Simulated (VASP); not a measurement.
Here is a VASP 6.6.1 calculation.

The input POSCAR:

```
Hf6Al2O15
1.0
    7.1160386600      7.1160386600      0.0000000000
   -3.5580193300      3.5580193300      0.0000000000
    0.0000000000      0.0000000000      5.1718612100
Al Hf O
2 6 15
Direct
    0.0000000000      0.5000000000      0.5000000000
    0.2500000000      0.0000000000      0.5000000000
    0.5000000000      0.5000000000      0.5000000000
    0.7500000000      0.0000000000      0.5000000000
    0.0000000000      0.0000000000      0.0000000000
    0.5000000000      0.0000000000      0.0000000000
    0.2500000000      0.5000000000      0.0000000000
    0.7500000000      0.5000000000      0.0000000000
    0.6250000000      0.2500000000      0.6972078800
    0.3750000000      0.7500000000      0.6972078800
    0.8750000000      0.7500000000      0.6972078800
    0.1250000000      0.7500000000      0.8027921200
    0.6250000000      0.7500000000      0.8027921200
    0.3750000000      0.2500000000      0.8027921200
    0.8750000000      0.2500000000      0.8027921200
    0.1250000000      0.7500000000      0.3027921200
    0.6250000000      0.7500000000      0.3027921200
    0.3750000000      0.2500000000      0.3027921200
    0.8750000000      0.2500000000      0.3027921200
    0.1250000000      0.2500000000      0.1972078800
    0.6250000000      0.2500000000      0.1972078800
    0.3750000000      0.7500000000      0.1972078800
    0.8750000000      0.7500000000      0.1972078800
```

INCAR.step1

```
SYSTEM = Hf6Al2O15
ALGO = Normal ; EDIFF = 1E-4
ENCUT = 520 ; GGA = PE
ISMEAR = 0 ; KPAR = 4
LASPH = .True. ; LCHARG = .False.
LREAL = Auto ; LWAVE = .True.
NBANDS = 95 ; NELM = 60
PREC = Accurate ; SIGMA = 0.1
```

File INCAR.step2:

```
SYSTEM = Hf6Al2O15
ALGO = Normal ; EDIFF = 1E-6
ENCUT = 520 ; ISIF = 2
ISMEAR = 0 ; ISTART = 1
KPAR = 4 ; LASPH = .True.
LCHARG = .False. ; LMIXTAU = .True.
LREAL = Auto ; LWAVE = .False.
METAGGA = R2SCAN ; NBANDS = 95
NELM = 60 ; PREC = Accurate
SIGMA = 0.1
```

KPOINTS

```
k-points
0
Gamma
  2 4 4
  0 0 0
```

Potentials or basis: VASP PAW PBE potentials, release 64 (Al, Hf_pv, O).

Command:

```bash
$ cat potpaw_PBE.64/Al/POTCAR potpaw_PBE.64/Hf_pv/POTCAR potpaw_PBE.64/O/POTCAR > POTCAR
$ cp INCAR.step1 INCAR
$ mpirun -np 4 vasp_std > vasp.out
$ cp INCAR.step2 INCAR
$ mpirun -np 4 vasp_std > vasp.out
```

(1) Estimate the pressure.

(2) Estimate the band gap on the k mesh.

(3) Estimate the largest force.

## Answers

(1) -8.5 GPa.

(2) 0.74 eV (least direct gap 0.77 eV).

(3) 4.804 eV/Å.

Caveat: the stress differs along the axes, from -12 to -6 GPa; semilocal functionals underestimate gaps, and a narrow one can read as zero; the PAW data sets were made with another functional, which shifts forces and pressure a little; spin-orbit coupling is left out, which moves the levels of the heavy elements.

Time and hardware: the r2SCAN single point behind this (23 atoms in its input) took 13 min of wall time on 4 MPI ranks of Intel Xeon Platinum 8488C (Sapphire Rapids). The host was shared with other jobs.
